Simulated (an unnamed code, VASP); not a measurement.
## Zr: VASP beside the unnamed code

```
CELL_PARAMETERS angstrom
5.16480 0.00000 0.00000
-2.58240 4.47285 0.00000
0.00000 0.00000 5.48844
ATOMIC_POSITIONS crystal
Zr 0.33333 0.66667 0.50001
Zr 0.66667 0.33333 0.00001
Zr 0.66667 0.33333 0.49999
Zr 0.33333 0.66667 0.99999
```

Alike in both runs: functional PBE; k mesh 6 × 6 × 4; occupations gaussian, width 0.1 eV; no spin polarisation.

The unnamed code relaxed the structure, and its values are those at the end. VASP's run is a single point on that final structure, the one shown.

|  | VASP | unnamed code |
| --- | --- | --- |
| version | VASP 6.6.1 | unnamed code |
| potentials or method | VASP PAW PBE potentials, release 64 (Zr_sv) | scalar-relativistic, plane waves, PAW |
| plane-wave cutoff (eV) | 520 | 420 |
| valence electrons in the cell | 48 | 48 |

```csv
,VASP,unnamed code,unnamed code less VASP
gap on the k mesh at the Fermi level (eV),none,none,-
pressure (GPa),0.0,0.0,-0.03
```

A gap of «none» marks a metal or a gap that the smearing closes. With one functional, cell and mesh, what is left measures potentials, basis and numerics.
